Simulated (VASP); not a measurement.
SnSe:

```
CELL_PARAMETERS angstrom
6.02000 0.00000 0.00000
0.00000 6.02000 0.00000
0.00000 0.00000 6.02000
ATOMIC_POSITIONS crystal
Sn 0.00000 0.00000 0.00000
Sn 0.00000 0.50000 0.50000
Sn 0.50000 0.00000 0.50000
Sn 0.50000 0.50000 0.00000
Se 0.50000 0.50000 0.50000
Se 0.00000 0.00000 0.50000
Se 0.00000 0.50000 0.00000
Se 0.50000 0.00000 0.00000
```

```yaml
Program: VASP 6.6.1
Task: relaxation of cell and atoms
Functional: LDA
Potentials_or_basis: VASP PAW LDA potentials, release 64 (Sn_d, Se)
Cutoff: 500 eV
k_mesh: 3 × 3 × 3
Occupations: fermi-dirac, width 0.01 eV
Spin: no spin polarisation
```

At the start: pressure -3.6 GPa; volume 27.27 Å³/atom.

Where does the relaxation end?

Over 3 steps the energy falls by 21.2 meV/atom and the volume is 25.52 Å³/atom (-6.4 %); space group Fm-3m (No. 225, to 0.1 Å) before and after.

The path:
| step | energy change (eV) | largest force (eV/Å) | pressure (GPa) | volume (Å³) |
| --- | --- | --- | --- | --- |
| 1 | 0.0000 | 0.0000 | -3.64 | 218.17 |
| 2 | -0.1445 | 0.0000 | 1.64 | 199.19 |
| 3 | -0.1693 | 0.0000 | 0.00 | 204.12 |

Final structure:
```
CELL_PARAMETERS angstrom
5.88795 0.00000 0.00000
0.00000 5.88795 0.00000
0.00000 0.00000 5.88795
ATOMIC_POSITIONS crystal
Sn 0.00000 0.00000 0.00000
Sn 0.00000 0.50000 0.50000
Sn 0.50000 0.00000 0.50000
Sn 0.50000 0.50000 0.00000
Se 0.50000 0.50000 0.50000
Se 0.00000 0.00000 0.50000
Se 0.00000 0.50000 0.00000
Se 0.50000 0.00000 0.00000
```

The LDA cell relaxation behind this (8 atoms in its input) needed 84 s of wall time on one MPI rank of Intel Xeon (Emerald Rapids). Command: `mpirun -np 1 vasp_std > vasp.out`. The host was shared, so the time is rough.
